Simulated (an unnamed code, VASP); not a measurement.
Two plane-wave programs on CaO

Contents of INCAR:

```
SYSTEM = CaO
PREC     = Accurate       ! precision mode
ENCUT    = 600            ! plane-wave cutoff, eV
EDIFF    = 1E-6           ! SCF threshold, eV
ISMEAR   = -1             ! smearing method
SIGMA    = 0.05           ! smearing width, eV
LREAL    = .FALSE.        ! projectors in reciprocal space
LASPH    = .TRUE.         ! aspherical terms in the spheres
NELM     = 100            ! most SCF steps
ALGO     = Normal         ! electronic algorithm
ISIF     = 3              ! what is computed and relaxed
LWAVE    = .FALSE.        ! write WAVECAR
LCHARG   = .FALSE.        ! write CHGCAR
GGA      = PS             ! functional
IBRION   = 2              ! ionic algorithm
NSW      = 100            ! ionic steps
EDIFFG   = -0.002         ! ionic threshold
```

The input KPOINTS:

```
Automatic mesh
0
G
  18 18 18
  0 0 0
```

POSCAR

```
CaO
1.0
    0.0000000000      2.4065000000      2.4065000000
    2.4065000000      0.0000000000      2.4065000000
    2.4065000000      2.4065000000      0.0000000000
Ca O
1 1
Direct
    0.0000000000      0.0000000000      0.0000000000
    0.5000000000      0.5000000000      0.5000000000
```

Input for the unnamed code:

```yaml
crystal:
  lattice:
    - [0.0, 2.4065, 2.4065]
    - [2.4065, 0.0, 2.4065]
    - [2.4065, 2.4065, 0.0]
  atoms:
    - { symbol: Ca, position: [0.0, 0.0, 0.0] }
    - { symbol: O, position: [0.5, 0.5, 0.5] }
kpoints:
  mp_grid: { grid: [18, 18, 18] }
scf:
  occupations: { method: fermi_dirac, width: 0.05 }
hamiltonian:
  xc: pbesol
  pseudopotentials: { kind: paw }
relax:
  f_tol: 0.002
  max_steps: 80
  cell: {}
output:
  forces: true
  stress: true
  write_density: true
  write_potential: true
  elf: true
  volumetric_format: npy
```

Alike in both runs: task relaxation of cell and atoms; functional PBEsol; k mesh 18 × 18 × 18; occupations fermi-dirac, width 0.05 eV; no spin polarisation.

|  | VASP | unnamed code |
| --- | --- | --- |
| version | VASP 6.6.1 | unnamed code |
| potentials or method | VASP PAW PBE potentials, release 64 (Ca_sv, O) | PAW with the unnamed code's default frozen-core files, scalar-relativistic |
| plane-wave cutoff (eV) | 600 | 420 |
| valence electrons in the cell | 16 | 16 |

The unnamed code gave:

```
gap on the k mesh at the Fermi level, each at its own relaxed structure (eV)  : 3.54
relaxed volume (Å³/atom)                                                      : 13.54
relaxed length of the cell vector where the two differ most in proportion (Å) : 3.371
```

Question: Estimate VASP's values.

Answer: gap on the k mesh at the Fermi level, each at its own relaxed structure (eV): 3.53; relaxed volume (Å³/atom): 13.61; relaxed length of the cell vector where the two differ most in proportion (Å): 3.376.

VASP's potentials were made for PBE, not for PBEsol.

How long it took:

|  | unnamed code | VASP |
| --- | --- | --- |
| wall time | 19 s | not given |
| run on | 1 thread | 1 core |
| processor | Arm Neoverse V2 | AMD EPYC 7R43 (Zen 3) |
| launch command | `dft run input.yaml --threads 1 --pin off --max-ram 3072MiB --backend cpu --events-out ev --progress --plain --runs-dir out` | `mpirun -np 1 vasp_std > vasp.out` |

Each run was timed once on a host shared with other jobs, which can slow it. The unnamed code's time covers its whole relaxation, of 6 steps. The unnamed code was a development build.
